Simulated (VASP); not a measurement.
A run of VASP 6.6.1:

Contents of INCAR:

```
SYSTEM = BeB15N15
ALGO     = Normal         ! electronic algorithm
EDIFF    = 1E-6           ! SCF threshold, eV
EDIFFG   = -0.03          ! ionic threshold
ENCUT    = 520            ! plane-wave cutoff, eV
GGA      = PE             ! functional
IBRION   = 2              ! ionic algorithm
ISIF     = 2              ! what is computed and relaxed
ISMEAR   = 0              ! smearing method
ISPIN    = 2              ! spin polarisation
LASPH    = .TRUE.         ! aspherical terms in the spheres
LCHARG   = .FALSE.        ! write CHGCAR
LORBIT   = 11             ! projections on sites
LREAL    = Auto         
LWAVE    = .FALSE.        ! write WAVECAR
MAGMOM   = 0.2 0.01 0 0.04 0.01 0 0 0 0 0 0 0.04 0 0 0.01 0 0.01 0.01 0.02 0.01 0.01 0 0 0.01 0 0 0 0.02 0 0 0 ! initial moments
NELECT   = 123.0        
NELM     = 150            ! most SCF steps
NSW      = 100            ! ionic steps
NUPDOWN  = 1.0            ! fixed moment
PREC     = Accurate       ! precision mode
SIGMA    = 0.01           ! smearing width, eV
```

The input KPOINTS:

```
Automatic mesh
0
Gamma
  1 1 1
  0.25 0.25 0.25
```

POSCAR

```
BeB15N15
1.0
   -3.6241103800      3.6241103800     -3.6241103800
    3.6241103800      3.6241103800      3.6241103800
    3.6241103800     -3.6241103800     -3.6241103800
B Be N
15 1 15
Direct
    0.0000000000      0.0000000000      0.0000000000
    0.0000000000      0.2500000000      0.7500000000
    0.0000000000      0.5000000000      0.5000000000
    0.0000000000      0.7500000000      0.2500000000
    0.2500000000      0.0000000000      0.7500000000
    0.2500000000      0.5000000000      0.2500000000
    0.2500000000      0.7500000000      0.0000000000
    0.5000000000      0.0000000000      0.5000000000
    0.5000000000      0.2500000000      0.2500000000
    0.5000000000      0.5000000000      0.0000000000
    0.5000000000      0.7500000000      0.7500000000
    0.7500000000      0.0000000000      0.2500000000
    0.7500000000      0.2500000000      0.0000000000
    0.7500000000      0.5000000000      0.7500000000
    0.7500000000      0.7500000000      0.5000000000
    0.2500000000      0.2500000000      0.5000000000
    0.0000000000      0.2500000000      0.0000000000
    0.0000000000      0.5000000000      0.7500000000
    0.0000000000      0.7500000000      0.5000000000
    0.2500000000      0.0000000000      0.0000000000
    0.2500000000      0.2500000000      0.7500000000
    0.2500000000      0.5000000000      0.5000000000
    0.2500000000      0.7500000000      0.2500000000
    0.5000000000      0.0000000000      0.7500000000
    0.5000000000      0.2500000000      0.5000000000
    0.5000000000      0.5000000000      0.2500000000
    0.5000000000      0.7500000000      0.0000000000
    0.7500000000      0.0000000000      0.5000000000
    0.7500000000      0.2500000000      0.2500000000
    0.7500000000      0.5000000000      0.0000000000
    0.7500000000      0.7500000000      0.7500000000
```

Potentials or basis: VASP PAW PBE potentials, release 64 (B, Be, N).

The run is started by

```console
$ cat potpaw_PBE.64/B/POTCAR potpaw_PBE.64/Be/POTCAR potpaw_PBE.64/N/POTCAR > POTCAR
$ mpirun -np 1 vasp_std > vasp.out
```

Hardware: 1 thread of Intel(R) Xeon(R) 6975P-C (Granite Rapids), with other jobs on the host.

Problem. Estimate the wall time of this run.

Solution. It took 9.2 min on 1 thread of Intel(R) Xeon(R) 6975P-C (Granite Rapids), with other jobs on the host, peak memory 0.41 GiB. Counts: scf iterations 101, k points 1, ion steps 14.
